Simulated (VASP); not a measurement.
A run of VASP 6.6.1 is set up as follows.

The input INCAR:

```
ALGO = Normal
EDIFF = 1E-7
ENCUT = 520
GGA = PS
ISIF = 2
ISMEAR = 0
LASPH = T
LCHARG = F
LREAL = Auto
LWAVE = F
NBANDS = 80
NELECT = 128.0
NELM = 100
PREC = Accurate
SIGMA = 0.05
```

Contents of KPOINTS:

```
k-points
0
Gamma
  4 4 4
```

The input POSCAR:

```
Li4Nb4O11
1.0
    5.1950821957      0.0000000000      0.0000000000
    0.0000000000      2.9993821042     -4.7271664166
    0.0000000000      5.9987642083      4.7271664167
Li Nb O
4 4 11
Direct
    0.0000000000      0.2865432153      0.3567283924
    0.5000000000      0.7865432153      0.8567283924
    0.0000000000      0.7134567847      0.6432716076
    0.5000000000      0.2134567847      0.1432716076
    0.0000000000      0.7111568631      0.1444215685
    0.5000000000      0.2111568631      0.6444215685
    0.0000000000      0.2888431369      0.8555784315
    0.5000000000      0.7888431369      0.3555784315
    0.8020967884      0.0253128181      0.7589912829
    0.3020967884      0.5253128181      0.2589912829
    0.3273039138      0.1547135204      0.8883919851
    0.3705992977      0.8526167320      0.5862951967
    0.8705992977      0.3526167320      0.0862951967
    0.1979032116      0.9746871819      0.2410087171
    0.6979032116      0.4746871819      0.7410087171
    0.1726960862      0.3452864796      0.6116080149
    0.6434608546      0.8003107335      0.0997760139
    0.6294007023      0.1473832680      0.4137048033
    0.1294007023      0.6473832680      0.9137048033
```

Potentials or basis: VASP PAW PBE potentials, release 64 (Li_sv, Nb_sv, O).

The run is started by

```bash
$ cat potpaw_PBE.64/Li_sv/POTCAR potpaw_PBE.64/Nb_sv/POTCAR potpaw_PBE.64/O/POTCAR > POTCAR
$ mpirun -np 1 vasp_std > vasp.out
```

What does it give for the largest force?

5.795 eV/Å.

Forces on the atoms (eV/Å):
```
Li   0.353 -0.406  0.672
Li   0.028 -0.111 -0.026
Li   0.351  0.933  0.550
Li  -0.016 -0.287 -0.246
Nb   0.899 -5.372 -1.978
Nb  -0.147  2.087  0.518
Nb   0.055 -1.115  0.328
Nb  -3.935  0.733 -2.110
O   -0.040 -0.243 -0.017
O   -0.702  1.125 -0.116
O   -0.055 -0.143 -0.210
O    0.509 -1.686 -0.172
O    0.075  1.936  0.364
O    0.715  0.660  1.348
O    0.079 -0.413 -0.487
O   -0.221  0.035 -0.319
O    2.091  2.048  1.458
O    0.563 -1.914  0.178
O   -0.601  2.133  0.264
```

Caveat: the cell carries a net charge on a neutralising background, which shifts energy and pressure; the cell differs from its parent crystal (atoms taken out, atom 17 moved 0.000 of the way to it and -0.300 Å across, host rigid); the PAW data sets were made with another functional, which shifts forces and pressure a little.

Run time: the PBEsol single point behind this (19 atoms in its input) needed 28 min of wall time on one MPI rank of Intel Xeon 8481C. The machine was shared with other jobs, which can slow a run.
